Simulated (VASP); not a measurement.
## MgSe: single point with PBEsol

The system is MgSe.

```
Mg Se
1.0
     4.21950    0.00000    0.00000
    -2.10975    3.65419    0.00000
     0.00000    0.00000    6.75078
Mg Se
2 2
Cartesian
  2.1097 1.2181 3.3556
  0.0000 2.4361 6.7309
  2.1097 1.2181 5.9268
  0.0000 2.4361 2.5514
```

This cell differs from its parent crystal: z stretched by -0.5 %, x and y held.

```yaml
Program: VASP 6.6.1
Task: single point
Functional: PBEsol
Potentials_or_basis: VASP PAW PBE potentials, release 64 (Mg, Se)
Cutoff: 600 eV
k_mesh: 6 × 6 × 4
Occupations: gaussian, width 0.01 eV
Spin: no spin polarisation
Dipole_correction: no
Further_INCAR_settings: ALGO = Normal; EDIFF = 1e-06; NBANDS = 16
```

* Pressure: 0.2 GPa
* Band gap on the k mesh: 2.52 eV

Stress tensor (GPa, compression positive):
```
0.20 0.00 0.00
0.00 0.20 0.00
0.00 0.00 0.34
```

Levels at points of the mesh, in eV from the valence-band top:
```tsv
k point	band 6	band 7	band 8	band 9	band 10	band 11
(0.00, 0.00, 0.00)	-0.12	-0.12	0.00	2.52	3.77	6.67
(0.50, 0.00, 0.00)	-1.31	-1.02	-0.49	3.99	4.55	5.07
(0.00, 0.00, 0.50)	-0.37	-0.37	-0.37	4.05	4.05	6.85
(0.50, 0.00, 0.50)	-0.94	-0.88	-0.88	3.91	3.91	5.49
```

Wall time 19 s on 1 thread of Intel(R) Xeon(R) 6975P-C (Granite Rapids) (shared host), peak memory 0.25 GiB.

Caveat: the cell differs from its parent crystal (z stretched by -0.5 %, x and y held); the PAW data sets were made with another functional, which shifts forces and pressure a little.
